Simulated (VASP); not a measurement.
A run of VASP 6.6.1 is set up as follows.

INCAR

```
SYSTEM = Mg3ZnTe4
PREC     = Accurate       ! precision mode
ENCUT    = 520            ! plane-wave cutoff, eV
EDIFF    = 1E-7           ! SCF threshold, eV
ISMEAR   = 0              ! smearing method
SIGMA    = 0.02           ! smearing width, eV
LREAL    = .FALSE.        ! projectors in reciprocal space
LASPH    = .TRUE.         ! aspherical terms in the spheres
NELM     = 100            ! most SCF steps
ALGO     = Normal         ! electronic algorithm
ISIF     = 2              ! what is computed and relaxed
LWAVE    = .FALSE.        ! write WAVECAR
LCHARG   = .FALSE.        ! write CHGCAR
GGA      = PE             ! functional
NBANDS   = 31             ! bands
```

The input KPOINTS:

```
regular mesh
0
G
  6 6 2
  0 0 0
```

File POSCAR:

```
Mg3ZnTe4
1.0
    4.5375218323      0.0000000000      0.0000000000
   -2.2687609162      3.9296091770      0.0000000000
    0.0000000000      0.0000000000     14.9108315321
Mg Zn Te
3 1 4
Direct
    0.3333333333      0.6666666667      0.0049172377
    0.3333333333      0.6666666667      0.4954431069
    0.6666666667      0.3333333333      0.7502886767
    0.6666666667      0.3333333333      0.2503805200
    0.3333333333      0.6666666667      0.1947551092
    0.3333333333      0.6666666667      0.6844971379
    0.6666666667      0.3333333333      0.4304960121
    0.6666666667      0.3333333333      0.9392221994
```

Potentials or basis: VASP PAW PBE potentials, release 64 (Mg, Zn, Te).

The run is started by

```console
$ cat potpaw_PBE.64/Mg/POTCAR potpaw_PBE.64/Zn/POTCAR potpaw_PBE.64/Te/POTCAR > POTCAR
$ mpirun -np 1 vasp_std > vasp.out
```

(1) Predict the pressure.

(2) What does it give for the largest force?

(3) Predict the band gap on the k mesh.

Results:

(1) 0.0 GPa.

(2) 0.011 eV/Å.

(3) 1.47 eV.

Caveat: spin-orbit coupling is left out, which moves the levels of the heavy elements.

Time and hardware: a run of the PBE single point behind this (8 atoms in its input) took 1.8 min of wall time on one MPI rank of Intel Xeon Platinum 8488C (Sapphire Rapids). The host was shared, so the time is rough.
